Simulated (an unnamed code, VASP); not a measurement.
# BN: VASP beside the unnamed code

```xyz
2
Lattice="2.4876 0.0000 0.0000 -1.2438 2.1543 0.0000 0.0000 0.0000 28.0000" Properties=species:S:1:pos:R:3 pbc="T T T"
B     0.0000    1.4362   14.0000
N     1.2438    0.7181   14.0000
```

Alike in both runs: functional LDA; k mesh 9 × 9 × 1; occupations gaussian, width 0.1 eV; no spin polarisation.

The unnamed code relaxed the structure, and its values are those at the end. VASP's run is a single point on that final structure, the one shown.

|  | VASP | unnamed code |
| --- | --- | --- |
| version | VASP 6.6.1 | unnamed code |
| potentials or method | VASP PAW LDA potentials, release 64 (B, N), cutoff 520 eV | scalar-relativistic, plane waves, PAW |
| valence electrons in the cell | 8 | 8 |

|  | VASP | unnamed code | unnamed code less VASP |
| --- | --- | --- | --- |
| gap on the k mesh at the Fermi level (eV) | 4.60 | 4.61 | +0.010 |
| least direct gap on the mesh (eV) | 4.60 | 4.61 | +0.010 |

LDA's correlation is that of Perdew and Zunger in VASP and of Perdew and Wang (1992) in the unnamed code.

How long it took:

|  | VASP | unnamed code |
| --- | --- | --- |
| wall time | not given | 12 s |
| run on | 1 core | 1 thread |
| processor | AMD EPYC 9R45 (Zen 5) | Intel Xeon 6975P-C (Granite Rapids) |
| launch command | `mpirun -np 1 vasp_std > vasp.out` | `dft run input.yaml --threads 1 --pin off --max-ram 3072MiB --backend cpu --events-out ev --progress --plain --runs-dir out` |

Each time is that of a single run on a shared host, so it is rough. The unnamed code's time covers its whole relaxation, of 9 steps. The unnamed code was a development build.
